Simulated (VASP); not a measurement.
# Si30C (a cell with a defect) in VASP: notebook

Si30C (a cell with a defect) is run at these levels: PBE; tasks: single point.

Everything below comes from runs of VASP 6.6.1. Logs are shortened: lines on timing, memory, paths and dates and some standing lists are left out, and cuts for length are marked.

### Step 1. The cell of the first run

The cell holds a defect, 31 atoms: a = 9.474 Å, b = 9.474 Å, c = 9.474 Å, α = 109.47°, β = 109.47°, γ = 109.47°.

### Step 2. Single point, PBE

File INCAR:

```
SYSTEM = Si30C
  PREC = Accurate
  ENCUT = 520
  EDIFF = 1E-6
  ISMEAR = -1
  SIGMA = 0.01
  LREAL = Auto
  LASPH = .TRUE.
  NELM = 120
  ALGO = Normal
  ISIF = 2
  LWAVE = .FALSE.
  LCHARG = .TRUE.
  GGA = PE
  LELF = .TRUE.
  LVHAR = .TRUE.
  NBANDS = 83
  GGA_COMPAT = .FALSE.
```

File KPOINTS:

```
Automatic mesh
0
G
  1 1 1
  0 0 0
```

File POSCAR:

```
Si30C
1.0
   -5.4697269700      5.4697269700      5.4697269700
    5.4697269700     -5.4697269700      5.4697269700
    5.4697269700      5.4697269700     -5.4697269700
Si C
30 1
Direct
    0.0131825593      0.0243728802      0.2596038171
   -0.0004141889      0.2531755255      0.0133241568
    0.0196039950      0.4973994159      0.7578209155
    0.0153447330      0.7428719061      0.5048932086
    0.2467163366      0.0116164848      0.0023818374
    0.2488244857      0.2508920477      0.7355209907
    0.2581364678      0.7692543930      0.2563887572
    0.5039471833     -0.0114108072      0.7417049374
    0.5356425496      0.3123221706      0.5362367292
    0.4963581391      0.5128311734      0.2575497841
    0.4928040311      0.7430103042     -0.0337269120
    0.7436681067     -0.0127359191      0.4926349185
    0.7536298471      0.2517074449      0.2610604712
    0.7442110954      0.5082818604      0.0134667599
    0.7156537285      0.6802460197      0.7016736888
   -0.0018712086     -0.0133585278      0.4954555346
    0.0333909720      0.2965640715      0.2931477218
   -0.0019965348      0.5084317764      0.0092883064
   -0.0003154636      0.7386694111      0.7520039890
    0.2714029435      0.0412612917      0.2724382786
    0.2461544255      0.2624191313     -0.0003661060
    0.2503680728      0.4950380549      0.6952950341
    0.2587140104      0.7213138831      0.4943775100
    0.4983099732      0.0052279575     -0.0003373112
    0.5050192661      0.2524545572      0.7572513258
    0.4912810118      0.7513302808      0.2285416634
    0.7486808798     -0.0230453002      0.7445012379
    0.7558620426      0.2552185891      0.5178143289
    0.7454105154      0.5026286531      0.2727674541
    0.7543763194      0.7563053920     -0.0052517247
    0.2251609645      0.5095855817      0.4857401502
```

Potentials or basis: VASP PAW PBE potentials, release 64 (Si, C).

Command:

```sh
> cat potpaw_PBE.64/Si/POTCAR potpaw_PBE.64/C/POTCAR > POTCAR
> mpirun -np 1 vasp_gam > vasp.out
```

OUTCAR:

```text
SYSTEM = Si30C
   PREC = Accurate
   ENCUT = 520
   EDIFF = 1E-6
   ISMEAR = -1
   LREAL = Auto
   LASPH = .TRUE.
   NELM = 120
   ISIF = 2
   GGA = PE

 ion  position               nearest neighbor table
   1  0.013  0.024  0.260-  20 2.36  16 2.42  17 2.42  30 2.50
   2  1.000  0.253  0.013-  21 2.36  17 2.43  18 2.44  27 2.52
   3  0.020  0.497  0.758-  28 2.36  19 2.37  18 2.43  22 2.45
   4  0.015  0.743  0.505-  29 2.36  16 2.40  19 2.41  23 2.41
   5  0.247  0.012  0.002-  21 2.39  20 2.40  24 2.41  19 2.44
   6  0.249  0.251  0.736-  25 2.36  16 2.39  22 2.46  21 2.48
   7  0.258  0.769  0.256-  26 2.36  18 2.43  23 2.44  20 2.49
   8  0.504  0.989  0.742-  27 2.35  23 2.41  24 2.42  25 2.45
   9  0.536  0.312  0.536-  28 2.37  25 2.42  20 2.52  15 2.85
  10  0.496  0.513  0.258-  29 2.35  26 2.38  21 2.40
  11  0.493  0.743  0.966-  30 2.36  24 2.38  22 2.42  26 2.46
  12  0.744  0.987  0.493-  26 2.39  16 2.40  27 2.41  28 2.43
  13  0.754  0.252  0.261-  29 2.37  24 2.41  28 2.41  17 2.43
  14  0.744  0.508  0.013-  25 2.38  30 2.39  18 2.42  29 2.47
  15  0.716  0.680  0.702-  19 2.40  30 2.48  27 2.59   9 2.85
  16  0.998  0.987  0.495-   6 2.39   4 2.40  12 2.40   1 2.42
  17  0.033  0.297  0.293-  31 1.90   1 2.42   2 2.43  13 2.43  22 3.11
  18  0.998  0.508  0.009-  14 2.42   7 2.43   3 2.43   2 2.44
  19  1.000  0.739  0.752-   3 2.37  15 2.40   4 2.41   5 2.44
  20  0.271  0.041  0.272-   1 2.36   5 2.40   7 2.49   9 2.52
  21  0.246  0.262  1.000-   2 2.36   5 2.39  10 2.40   6 2.48
  22  0.250  0.495  0.695-  31 1.98  11 2.42   3 2.45   6 2.46  17 3.11
  23  0.259  0.721  0.494-  31 1.89   8 2.41   4 2.41   7 2.44
  24  0.498  0.005  1.000-  11 2.38   5 2.41  13 2.41   8 2.42
  25  0.505  0.252  0.757-   6 2.36  14 2.38   9 2.42   8 2.45
  26  0.491  0.751  0.229-   7 2.36  10 2.38  12 2.39  11 2.46
  27  0.749  0.977  0.745-   8 2.35  12 2.41   2 2.52  15 2.59
  28  0.756  0.255  0.518-   3 2.36   9 2.37  13 2.41  12 2.43
  29  0.745  0.503  0.273-  10 2.35   4 2.36  13 2.37  14 2.47
  30  0.754  0.756  0.995-  11 2.36  14 2.39  15 2.48   1 2.50
  31  0.225  0.510  0.486-  23 1.89  17 1.90  22 1.98

  LATTYP: Found a body centered cubic cell.
 ALAT       =    10.9394539400

  Lattice vectors:

 A1 = (  -5.4697269700,   5.4697269700,   5.4697269700)
 A2 = (   5.4697269700,  -5.4697269700,   5.4697269700)
 A3 = (   5.4697269700,   5.4697269700,  -5.4697269700)

Analysis of symmetry for initial positions (statically):
=====================================================================
 Subroutine PRICEL returns:
 Original cell was already a primitive cell.

 Routine SETGRP: Setting up the symmetry group for a
 body centered cubic supercell.

 Subroutine GETGRP returns: Found  1 space group operations
 (whereof  1 operations were pure point group operations)
 out of a pool of 48 trial point group operations.

The static configuration has the point symmetry C_1 .

Analysis of symmetry for dynamics (positions and initial velocities):
=====================================================================
 Subroutine PRICEL returns:
 Original cell was already a primitive cell.

 Routine SETGRP: Setting up the symmetry group for a
 body centered cubic supercell.

 Subroutine GETGRP returns: Found  1 space group operations
 (whereof  1 operations were pure point group operations)
 out of a pool of 48 trial point group operations.

The dynamic configuration has the point symmetry C_1 .

 Subroutine INISYM returns: Found  1 space group operations
 (whereof  1 operations are pure point group operations),
 and found     1 'primitive' translations

----------------------------------------------------------------------------------------

                                     Primitive cell

  volume of cell :     654.5713

  direct lattice vectors                    reciprocal lattice vectors
    -5.469726970  5.469726970  5.469726970     0.000000000  0.091412241  0.091412241
     5.469726970 -5.469726970  5.469726970     0.091412241  0.000000000  0.091412241
     5.469726970  5.469726970 -5.469726970     0.091412241  0.091412241  0.000000000

  length of vectors
     9.473845016  9.473845016  9.473845016     0.129276431  0.129276431  0.129276431

  position of ions in fractional coordinates (direct lattice)
     0.013182559  0.024372880  0.259603817
     0.999585811  0.253175525  0.013324157
     0.019603995  0.497399416  0.757820915
     0.015344733  0.742871906  0.504893209
     0.246716337  0.011616485  0.002381837
     0.248824486  0.250892048  0.735520991
[... 23 lines left out ...]
     0.754376319  0.756305392  0.994748275
     0.225160964  0.509585582  0.485740150

  ion indices of the primitive-cell ions
   primitive index   ion index
                 1           1
                 2           2
                 3           3
                 4           4
                 5           5
                 6           6
[... 23 lines left out ...]
                30          30
                31          31

----------------------------------------------------------------------------------------

 KPOINTS: Automatic mesh

Automatic generation of k-mesh.
 Grid dimensions read from file:
 generate k-points for:    1    1    1

 Generating k-lattice:

  Cartesian coordinates                     Fractional coordinates (reciprocal lattice)
     0.000000000  0.091412241  0.091412241     1.000000000  0.000000000  0.000000000
     0.091412241  0.000000000  0.091412241     0.000000000  1.000000000  0.000000000
     0.091412241  0.091412241  0.000000000     0.000000000  0.000000000  1.000000000

  Length of vectors
     0.129276431  0.129276431  0.129276431

  Shift w.r.t. Gamma in fractional coordinates (k-lattice)
     0.000000000  0.000000000  0.000000000

 Subroutine IBZKPT returns following result:
 ===========================================

 Found      1 irreducible k-points:

 Following reciprocal coordinates:
            Coordinates               Weight
  0.000000  0.000000  0.000000      1.000000
   k-points           NKPTS =      1   k-points in BZ     NKDIM =      1   number of bands    NBANDS=     83
   number of dos      NEDOS =    301   number of ions     NIONS =     31
   total plane-waves  NPLWV = 343000
   dimension x,y,z NGX =    70 NGY =   70 NGZ =   70
   dimension x,y,z NGXF=   140 NGYF=  140 NGZF=  140
   ions per type =              30   1
   NGX,Y,Z   is equivalent  to a cutoff of  12.28, 12.28, 12.28 a.u.
   NGXF,Y,Z  is equivalent  to a cutoff of  24.57, 24.57, 24.57 a.u.
 SYSTEM =  Si30C
   PREC   = accura    normal or accurate (medium, high low for compatibility)
   ISTART =      0    job   : 0-new  1-cont  2-samecut
   ICHARG =      2    charge: 1-file 2-atom 10-const
   ISPIN  =      1    spin polarized calculation?
   LNONCOLLINEAR =      F non collinear calculations
   LSORBIT =      F    spin-orbit coupling
   LASPH  =      T    aspherical Exc in radial PAW
   ENCUT  =  520.0 eV  38.22 Ry    6.18 a.u.  17.62 17.62 17.62*2*pi/ulx,y,z
   NELM   =    120;   NELMIN=  2; NELMDL= -5     # of ELM steps
   EDIFF  = 0.1E-05   stopping-criterion for ELM
   LREAL  =      T    real-space projection
   EDIFFG = 0.1E-04   stopping-criterion for IOM
   NSW    =      0    number of steps for IOM
   IBRION =     -1    ionic relax: 0-MD 1-quasi-New 2-CG
   NFREE  =      0    steps in history (QN), initial steepest desc. (CG)
   ISIF   =      2    stress and relaxation
   ISYM   =      2    0-nonsym 1-usesym 2-fastsym
   POTIM  = 0.5000    time-step for ionic-motion
   TEBEG  =    0.0;   TEEND  =   0.0 temperature during run
   PSTRESS=    0.0 pullay stress
   NELECT =     124.0000    total number of electrons
   NUPDOWN=      -1.0000    fix difference up-down
   EMIN   =  10.00;   EMAX   =-10.00  energy-range for DOS
   EFERMI =   0.00;   METHOD = LEGACY
   ISMEAR =    -1;   SIGMA  =   0.01  broadening in eV -4-tet -1-fermi 0-gaus
   EFERMI_NEDOS =   21; number of points for ismear=-14 and -15
   IALGO  =     38    algorithm
   IMIX   =      4    mixing-type and parameters
     AMIX     =   0.40;   BMIX     =  1.00
     AMIX_MAG =   1.60;   BMIX_MAG =  1.00
  volume/ion in A,a.u.               =      21.12       142.49
  Fermi-wavevector in a.u.,A,eV,Ry     =   0.940221  1.776759 12.027750  0.884015
  Thomas-Fermi vector in A             =   2.067611
   LORBIT       =      0    0 simple, 1 ext, 2 COOP (PROOUT), +10 PAW based schemes
   GGA     = PE    functional components
   LHFCALC =     F    Hartree Fock is set to
   AEXX    =    0.0000 exact exchange contribution
   IVDW    =     0    specifies the selected vdW correction
   LEPSILON=     F    determine dielectric tensor
   LRPA    =     F    only Hartree local field effects (RPA)
 non-spin polarized calculation
  energy-cutoff  :      520.00
  volume of cell :      654.57
 maximum number of plane-waves:      8775
 NGX is ok and might be reduce to    70
   NGX = 35   NGY = 35   NGZ = 35

 number of electron     124.0000000 magnetization

 Free energy of the ion-electron system (eV)
  ---------------------------------------------------
  ext. energy  EPLUGINS =         0.00000000
  ---------------------------------------------------
  free energy    TOTEN  =      -163.60510914 eV

  energy without entropy =     -163.60510444  energy(sigma->0) =     -163.60510679

 E-fermi :   5.6049     XC(G=0):  -9.1709

 val. band max:        5.4891008742   @ k =   0.0000   0.0000   0.0000
 cond. band min:       5.7207475321   @ k =   0.0000   0.0000   0.0000
 fundamental gap:      0.2316466579
 Fermi energy:         5.6049242085

 k-point     1 :       0.0000    0.0000    0.0000
  band No.  band energies     occupation
      1      -6.9219      2.00000
      2      -5.9723      2.00000
      3      -4.6218      2.00000
      4      -4.5958      2.00000
      5      -4.5711      2.00000
      6      -4.4923      2.00000
[... 66 lines left out ...]
     73       7.5996      0.00000
     74       7.6405      0.00000
 [bands above 74 left out]

------------------------ aborting loop because EDIFF is reached ----------------------------------------

  FORCE on cell =-STRESS in cart. coord.  units (eV):
  Direction    XX          YY          ZZ          XY          YZ          ZX
  --------------------------------------------------------------------------------------
  -------------------------------------------------------------------------------------
  Total      -20.9555079    -13.4099556    -20.5960491     -8.5071367      7.2818191     -6.7127822
  in kB      -51.2922603    -32.8232050    -50.4124221    -20.8227008     17.8235222    -16.4307052
  external PRESSURE =     -44.8426291 kB  Pullay stress =       0.0000000 kB

 VOLUME and BASIS-vectors are now :
 -----------------------------------------------------------------------------
  energy-cutoff  :      520.00
  volume of cell :      654.57
      direct lattice vectors                 reciprocal lattice vectors
    -5.469726970  5.469726970  5.469726970     0.000000000  0.091412241  0.091412241
     5.469726970 -5.469726970  5.469726970     0.091412241  0.000000000  0.091412241
     5.469726970  5.469726970 -5.469726970     0.091412241  0.091412241  0.000000000

 POSITION                                       TOTAL-FORCE (eV/Angst)
 -----------------------------------------------------------------------------------
      1.48117      1.35875     -1.21454        -0.024261      0.063842      0.072726
     -4.00978      4.15554      6.77938        -0.108395     -0.034362      0.025692
      6.75848      1.53166     -1.31721        -0.061900      0.014726      0.186073
      6.74100     -1.21775      1.38561         0.179703     -0.133073      0.074525
     -1.27290      1.29896      1.39998         0.010573     -0.029828      0.003632
      4.03441      4.01179     -1.28979        -0.006185     -0.078771      0.154729
[... 23 lines left out ...]
      5.45155      5.43045      2.82202         0.065374      0.058611      0.033887
      4.21259      1.10114      1.36200         0.695769     -0.169037     -1.310069
 -----------------------------------------------------------------------------------
    total drift:                                0.001663     -0.003540      0.014717

  FREE ENERGIE OF THE ION-ELECTRON SYSTEM (eV)
  ---------------------------------------------------
  free  energy   TOTEN  =      -163.6051091386 eV

  energy  without entropy=     -163.6051044432  energy(sigma->0) =     -163.60510679
```

It took 2.9 min on 1 thread of Intel Xeon 8481C, shared host; peak memory 0.63 GiB.

Results:

| Property | Result |
| --- | --- |
| Free energy | -163.6051 eV |
| Pressure | -4.5 GPa |
| Largest force | 1.493 eV/Å |

Forces in eV/Å, atoms in the order of the input:
```
Si  -0.024  0.064  0.073
Si  -0.108 -0.034  0.026
Si  -0.062  0.015  0.186
Si   0.180 -0.133  0.075
Si   0.011 -0.030  0.004
Si  -0.006 -0.079  0.155
Si  -0.066  0.117 -0.142
Si  -0.061  0.041 -0.048
Si  -0.057 -0.009  0.041
Si  -0.349  0.186  0.256
Si   0.096  0.103  0.042
Si   0.114 -0.033 -0.016
Si  -0.050 -0.016  0.037
Si  -0.106 -0.059  0.068
Si   0.010  0.112  0.084
Si   0.116 -0.074  0.024
Si  -0.231 -0.214  0.020
Si  -0.143 -0.051  0.029
Si  -0.004  0.018  0.031
Si  -0.102  0.087 -0.051
Si  -0.035 -0.013  0.063
Si   0.022  0.044  0.336
Si   0.217 -0.076 -0.272
Si   0.056  0.002  0.003
Si  -0.079 -0.018  0.011
Si   0.040  0.104 -0.052
Si   0.008  0.028  0.013
Si   0.021 -0.016  0.127
Si  -0.168  0.046  0.155
Si   0.065  0.059  0.034
C    0.696 -0.169 -1.310
```

Caveat: the k points lie up to 0.81 Å⁻¹ apart, too coarse for converged energies, forces and pressures.

### Step 3. Single point, PBE

File INCAR:

```
PREC     = Accurate       # precision mode
ENCUT    = 520            # plane-wave cutoff, eV
EDIFF    = 1E-6           # SCF threshold, eV
ISMEAR   = -1             # smearing method
SIGMA    = 0.01           # smearing width, eV
LREAL    = Auto         
LASPH    = T              # aspherical terms in the spheres
NELM     = 120            # most SCF steps
ALGO     = Normal         # electronic algorithm
ISIF     = 2              # what is computed and relaxed
LWAVE    = F              # write WAVECAR
LCHARG   = F              # write CHGCAR
GGA      = PE             # functional
NBANDS   = 83             # bands
GGA_COMPAT= F
```

File KPOINTS:

```
Automatic mesh
0
Gamma
  1 1 1
```

File POSCAR:

```
Si30C
1.0
   -5.4697269700      5.4697269700      5.4697269700
    5.4697269700     -5.4697269700      5.4697269700
    5.4697269700      5.4697269700     -5.4697269700
Si C
30 1
Direct
   -0.0045433712      0.0148592426      0.2487904803
    0.0033428542      0.2683528827      0.0297311915
   -0.0056035704      0.4905450518      0.7524707399
    0.0122987857      0.7332335822      0.5005731575
    0.2491805363      0.0087652456     -0.0008965713
    0.2442862335      0.2490864731      0.7497990343
    0.2624616380      0.7854622404      0.2532213230
    0.5063856962      0.0104491504      0.7413572053
    0.4983687513      0.3205936987      0.5119749149
    0.4869871960      0.5198205533      0.2798572046
    0.4784411570      0.7369193238     -0.0442267048
    0.7507378380     -0.0039568703      0.4948038567
    0.7494635514      0.2553308433      0.2659686686
    0.7495813818      0.5128183756      0.0215253889
    0.7124200205      0.7138316083      0.7027003397
    0.0046232655     -0.0096232408      0.4944620664
    0.0332501057      0.3053596659      0.3234651400
    0.0060693157      0.5204275306      0.0208286448
   -0.0039781693      0.7444376150      0.7480382517
    0.2594914715      0.0475817169      0.2635477983
    0.2459809251      0.2664969400      0.0125307900
    0.2124436021      0.4687276923      0.6906203949
    0.2657026590      0.7451236638      0.4887867374
    0.5013572003      0.0080045129     -0.0091579525
    0.5030841603      0.2748507390      0.7539099342
    0.4921897409      0.7552760901      0.2272456206
    0.7535545234     -0.0030383601      0.7526780628
    0.7306393028      0.2510289833      0.5080764571
    0.7347896014      0.5049190783      0.2669480594
    0.7385125477      0.7467410206     -0.0222366675
    0.4994518035      0.5369338389      0.4906565748
```

Potentials or basis: VASP PAW PBE potentials, release 64 (Si, C).

Command:

```sh
> cat potpaw_PBE.64/Si/POTCAR potpaw_PBE.64/C/POTCAR > POTCAR
> mpirun -np 1 vasp_gam > vasp.out
```

Wall time 4.6 min (1 thread of Intel Xeon 8481C, shared host); peak memory 0.65 GiB.

It converged, with:

- Free energy: -162.8757 eV
- Pressure: -4.9 GPa
- Largest force: 1.904 eV/Å

Forces on the atoms (eV/Å):
```
Si  -0.078 -0.033 -0.095
Si   0.032 -0.001 -0.014
Si  -0.010 -0.144  0.003
Si   0.182 -0.166 -0.022
Si  -0.064 -0.016 -0.047
Si   0.107 -0.015  0.008
Si  -0.052  0.079 -0.110
Si   0.044 -0.077  0.050
Si   0.056 -0.532 -0.047
Si  -0.276  0.339  0.140
Si   0.111  0.028 -0.081
Si   0.197 -0.024  0.014
Si   0.006 -0.024 -0.061
Si  -0.124 -0.010  0.049
Si   0.307 -0.076  0.294
Si   0.128 -0.083  0.045
Si  -0.071 -0.140 -0.197
Si  -0.127  0.005  0.045
Si   0.008 -0.053  0.024
Si  -0.115 -0.044 -0.124
Si   0.052  0.073 -0.038
Si   0.056 -0.050 -0.008
Si   0.387 -0.269 -0.210
Si  -0.004 -0.047  0.047
Si   0.011 -0.222  0.135
Si   0.050  0.153 -0.109
Si   0.161  0.012  0.077
Si   0.090 -0.245 -0.033
Si  -0.229 -0.053  0.156
Si  -0.014 -0.070 -0.082
C   -0.821  1.708  0.191
```

Stress tensor (GPa, compression positive):
```
-5.91 -1.06 -1.76
-1.06 -5.67  1.04
-1.76  1.04 -3.03
```

Levels at points of the mesh, in eV from the Fermi level:
| k point | band 60 | band 61 | band 62 | band 63 | band 64 | band 65 |
| --- | --- | --- | --- | --- | --- | --- |
| (0.00, 0.00, 0.00) | -0.88 | -0.81 | -0.11 | 0.11 | 0.19 | 0.29 |

Caveat: the k points lie up to 0.81 Å⁻¹ apart, too coarse for converged energies, forces and pressures.
